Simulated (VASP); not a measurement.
# AlP (F-43m) in VASP: further runs, part 2 of 2

VASP 6.6.1.

### Step 3. Single point, PBE

This run uses another cell than the first one, of 19.38 Å³/atom, 1.128 times its volume.

Contents of INCAR:

```
SYSTEM = AlP
PREC     = Accurate       ! precision mode
ENCUT    = 500            ! plane-wave cutoff, eV
EDIFF    = 1E-6           ! SCF threshold, eV
ISMEAR   = 0              ! smearing method
SIGMA    = 0.01           ! smearing width, eV
LREAL    = .False.        ! projectors in reciprocal space
LASPH    = .True.         ! aspherical terms in the spheres
NELM     = 120            ! most SCF steps
ALGO     = Normal         ! electronic algorithm
ISIF     = 2              ! what is computed and relaxed
LWAVE    = .False.        ! write WAVECAR
LCHARG   = .False.        ! write CHGCAR
GGA      = PE             ! functional
NBANDS   = 11             ! bands
GGA_COMPAT= .False.
```

Contents of KPOINTS:

```
Automatic mesh
0
Gamma
  4 4 4
  0 0 0
```

Contents of POSCAR:

```
AlP
1.0
    0.0000000000      2.6861190000      2.6861190000
    2.6861190000      0.0000000000      2.6861190000
    2.6861190000      2.6861190000      0.0000000000
Al P
1 1
Direct
    0.0000000000      0.0000000000      0.0000000000
    0.2500000000      0.2500000000      0.2500000000
```

Potentials or basis: VASP PAW PBE potentials, release 64 (Al, P).

Run with:

```sh
> cat potpaw_PBE.64/Al/POTCAR potpaw_PBE.64/P/POTCAR > POTCAR
> mpirun -np 1 vasp_std > vasp.out
```

OUTCAR:

```text
SYSTEM = AlP
   PREC = Accurate
   ENCUT = 500
   EDIFF = 1E-6
   ISMEAR = 0
   LREAL = .False.
   LASPH = .True.
   NELM = 120
   ISIF = 2
   GGA = PE

 ion  position               nearest neighbor table
   1  0.000  0.000  0.000-   2 2.33   2 2.33   2 2.33   2 2.33
   2  0.250  0.250  0.250-   1 2.33   1 2.33   1 2.33   1 2.33

  LATTYP: Found a face centered cubic cell.
 ALAT       =     5.3722380000

  Lattice vectors:

 A1 = (   0.0000000000,   2.6861190000,   2.6861190000)
 A2 = (   2.6861190000,   0.0000000000,   2.6861190000)
 A3 = (   2.6861190000,   2.6861190000,   0.0000000000)

Analysis of symmetry for initial positions (statically):
=====================================================================
 Subroutine PRICEL returns:
 Original cell was already a primitive cell.

 Routine SETGRP: Setting up the symmetry group for a
 face centered cubic supercell.

 Subroutine GETGRP returns: Found 24 space group operations
 (whereof 24 operations were pure point group operations)
 out of a pool of 48 trial point group operations.

The static configuration has the point symmetry T_d .

Analysis of symmetry for dynamics (positions and initial velocities):
=====================================================================
 Subroutine PRICEL returns:
 Original cell was already a primitive cell.

 Routine SETGRP: Setting up the symmetry group for a
 face centered cubic supercell.

 Subroutine GETGRP returns: Found 24 space group operations
 (whereof 24 operations were pure point group operations)
 out of a pool of 48 trial point group operations.

The dynamic configuration has the point symmetry T_d .

 Subroutine INISYM returns: Found 24 space group operations
 (whereof 24 operations are pure point group operations),
 and found     1 'primitive' translations

----------------------------------------------------------------------------------------

                                     Primitive cell

[... 98 lines left out ...]
   GGA     = PE    functional components
   LHFCALC =     F    Hartree Fock is set to
   AEXX    =    0.0000 exact exchange contribution
   IVDW    =     0    specifies the selected vdW correction
   LEPSILON=     F    determine dielectric tensor
   LRPA    =     F    only Hartree local field effects (RPA)
 non-spin polarized calculation
 Gauss-broadening in eV      SIGMA  =   0.01
  energy-cutoff  :      500.00
  volume of cell :       38.76
 maximum number of plane-waves:       992
   NGX = 13   NGY = 13   NGZ = 13

 number of electron       7.9999999 magnetization

 Free energy of the ion-electron system (eV)
  ---------------------------------------------------
  ext. energy  EPLUGINS =         0.00000000
  ---------------------------------------------------
  free energy    TOTEN  =       -10.21379539 eV

  energy without entropy =      -10.21379539  energy(sigma->0) =      -10.21379539

 E-fermi :   5.1515     XC(G=0):  -9.3820

 val. band max:        5.0756079715   @ k =   0.0000   0.0000   0.0000
 cond. band min:       6.5286542957   @ k =   0.5000   0.5000   0.0000
 fundamental gap:      1.4530463242
 Fermi energy:         5.1514758740

 k-point     1 :       0.0000    0.0000    0.0000
  band No.  band energies     occupation
      1      -6.7218      2.00000
      2       5.0756      2.00000
      3       5.0756      2.00000
      4       5.0756      2.00000
      5       8.7970      0.00000
      6       9.6787      0.00000
      7       9.6787      0.00000
      8       9.6787      0.00000
      9      13.9416      0.00000
     10      13.9416      0.00000
     11      15.6941      0.00000
[... 85 lines left out ...]
 k-point     8 :      -0.2500    0.5000    0.2500
  band No.  band energies     occupation
      1      -4.1364      2.00000
      2       0.0135      2.00000
      3       1.7062      2.00000
      4       2.0844      2.00000
      5       9.3898      0.00000
      6      11.2319      0.00000
      7      11.2408      0.00000
      8      11.5989      0.00000
      9      16.7402      0.00000
     10      17.2925      0.00000
     11      18.7764      0.00000

------------------------ aborting loop because EDIFF is reached ----------------------------------------

  FORCE on cell =-STRESS in cart. coord.  units (eV):
  Direction    XX          YY          ZZ          XY          YZ          ZX
  --------------------------------------------------------------------------------------
  -------------------------------------------------------------------------------------
  Total        1.8378610      1.8378610      1.8378610      0.0000000      0.0000000     -0.0000000
  in kB       75.9656941     75.9656941     75.9656941      0.0000000      0.0000000     -0.0000000
  external PRESSURE =      75.9656941 kB  Pullay stress =       0.0000000 kB

 VOLUME and BASIS-vectors are now :
 -----------------------------------------------------------------------------
  energy-cutoff  :      500.00
  volume of cell :       38.76
      direct lattice vectors                 reciprocal lattice vectors
     0.000000000  2.686119000  2.686119000    -0.186142163  0.186142163  0.186142163
     2.686119000  0.000000000  2.686119000     0.186142163 -0.186142163  0.186142163
     2.686119000  2.686119000  0.000000000     0.186142163  0.186142163 -0.186142163

 POSITION                                       TOTAL-FORCE (eV/Angst)
 -----------------------------------------------------------------------------------
      0.00000      0.00000      0.00000        -0.000000     -0.000000     -0.000000
      1.34306      1.34306      1.34306         0.000000      0.000000      0.000000
 -----------------------------------------------------------------------------------
    total drift:                                0.000000      0.000000      0.000000

  FREE ENERGIE OF THE ION-ELECTRON SYSTEM (eV)
  ---------------------------------------------------
  free  energy   TOTEN  =       -10.2137953887 eV

  energy  without entropy=      -10.2137953887  energy(sigma->0) =      -10.21379539
```

OSZICAR:

```text
N       E                     dE             d eps       ncg     rms          rms(c)
DAV:   1     0.115584389064E+02    0.11558E+02   -0.31661E+03   176   0.543E+02
DAV:   2    -0.969417153666E+01   -0.21253E+02   -0.20427E+02   227   0.840E+01
DAV:   3    -0.106038060298E+02   -0.90963E+00   -0.90788E+00   228   0.174E+01
DAV:   4    -0.106113007908E+02   -0.74948E-02   -0.74932E-02   222   0.195E+00
DAV:   5    -0.106114343845E+02   -0.13359E-03   -0.13359E-03   215   0.249E-01    0.478E+00
DAV:   6    -0.102670590872E+02    0.34438E+00   -0.62836E-01   194   0.304E+00    0.310E+00
DAV:   7    -0.102129463044E+02    0.54113E-01   -0.26888E-01   217   0.214E+00    0.156E+00
DAV:   8    -0.102137492679E+02   -0.80296E-03   -0.18559E-02   196   0.670E-01    0.235E-01
DAV:   9    -0.102136242845E+02    0.12498E-03   -0.94612E-04   222   0.167E-01    0.900E-02
DAV:  10    -0.102137892085E+02   -0.16492E-03   -0.23756E-04   191   0.825E-02    0.939E-03
DAV:  11    -0.102137947191E+02   -0.55106E-05   -0.22074E-05   223   0.231E-02    0.139E-02
DAV:  12    -0.102137953887E+02   -0.66960E-06   -0.15647E-06   197   0.694E-03
   1 F= -.10213795E+02 E0= -.10213795E+02  d E =-.265773E-28
```

stdout:

```text
POSCAR found type information on POSCAR AlP
 POSCAR found :  2 types and       2 ions
 scaLAPACK will be used
 LDA part: xc-table for (Slater+PW92), standard interpolation
 POSCAR, INCAR and KPOINTS ok, starting setup
 FFT: planning ... GRIDC
 FFT: planning ... GRID_SOFT
 FFT: planning ... GRID
 WAVECAR not read
 entering main loop
```

It took 4.2 s on 1 thread of AMD EPYC 7R43 (Zen 3), shared host; peak memory 0.11 GiB.

What came out:

| Item | Value |
| --- | --- |
| Free energy | -10.2138 eV |
| Pressure | 7.6 GPa |
| Band gap on the k mesh | 1.45 eV, indirect (least direct gap 3.67 eV) |

Levels at points of the mesh, in eV from the valence-band top:
```csv
k point,band 1,band 2,band 3,band 4,band 5,band 6,band 7,band 8,band 9
"(0.00, 0.00, 0.00)",-11.80,0.00,0.00,0.00,3.72,4.60,4.60,4.60,8.87
"(0.50, 0.00, 0.00)",-9.99,-5.77,-0.80,-0.80,2.98,4.80,4.80,8.39,11.67
"(0.50, 0.50, 0.00)",-9.27,-5.49,-2.21,-2.21,1.45,2.43,11.48,11.48,12.27
```

Caveat: the k points lie up to 0.51 Å⁻¹ apart.
